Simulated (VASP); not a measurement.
HfO2: single point with PBE

The system is HfO2.

```
Hf O
1.0
    -3.60430    0.00000    0.00000
     0.00000   -3.60430    0.00000
     0.00000    0.00000   12.02793
Hf O
4 8
Cartesian
  -1.8022 -1.8022 2.1235
  -1.8022 -1.8022 7.3875
  -3.6043 -3.6043 4.7555
  -3.6043 -3.6043 10.0194
  0.0000 -1.8022 3.1408
  0.0000 -1.8022 8.4047
  -1.8022 0.0000 3.7382
  -1.8022 0.0000 9.0022
  -1.8022 0.0000 1.1062
  -1.8022 0.0000 6.3702
  0.0000 -1.8022 0.5088
  0.0000 -1.8022 5.7727
```

This cell differs from its parent crystal: the distance across one plane changed.

```
Program             : VASP 6.6.1
Task                : single point
Functional          : PBE
Potentials or basis : VASP PAW PBE potentials, release 64 (Hf_pv, O)
Cutoff              : 520 eV
k mesh              : 6 × 6 × 2
Occupations         : gaussian, width 0.05 eV
Spin                : no spin polarisation
```

```json
{
 "Pressure": "-8.4 GPa",
 "Largest force": "2.709 eV/Å",
 "Band gap on the k mesh": "zero (bands 44 and 45 overlap by 0.39 eV)"
}
```

Forces in eV/Å, atoms in the order of the input:
```
Hf   0.000  0.000 -2.709
Hf   0.000  0.000 -2.009
Hf   0.000  0.000 -2.178
Hf   0.000  0.000  1.558
O    0.000  0.000  0.863
O    0.000  0.000  1.074
O    0.000  0.000  1.160
O    0.000  0.000  1.739
O    0.000  0.000  0.247
O    0.000  0.000  1.101
O    0.000  0.000 -1.878
O    0.000  0.000  1.031
```

Stress tensor (GPa, compression positive):
```
 -1.20   0.00   0.00
  0.00  -7.81   0.00
  0.00   0.00 -16.17
```

Levels at points of the mesh, in eV from the Fermi level:
```
           k point  band 42  band 43  band 44  band 45  band 46  band 47
(0.00, 0.00, 0.00)    -1.44    -0.46    -0.16     0.18     1.32     1.38
(0.50, 0.00, 0.00)    -1.30    -0.86    -0.64     0.15     0.24     1.50
(0.00, 0.50, 0.00)    -1.61    -1.21    -0.58     0.71     1.15     1.96
(0.50, 0.50, 0.00)    -1.27    -0.65     0.24     0.49     0.93     1.73
(0.00, 0.00, 0.50)    -1.44    -0.32    -0.16     0.18     1.38     1.40
(0.50, 0.00, 0.50)    -1.31    -0.87    -0.64     0.17     0.25     1.51
(0.00, 0.50, 0.50)    -1.61    -1.21    -0.59     0.72     1.15     1.96
(0.50, 0.50, 0.50)    -1.27    -0.64     0.24     0.48     0.93     1.73
```

It took 5.7 min on 1 thread of AMD EPYC 9R45 96-Core Processor (Zen 5), on a shared host, peak memory 0.34 GiB.

Caveat: the cell differs from its parent crystal (the distance across one plane changed); the stress differs along the axes, from -16 to -1 GPa; spin-orbit coupling is left out, which moves the levels of the heavy elements; forces of over 1 eV/Å act on the atoms, so gaps and moduli don't describe the material at rest.
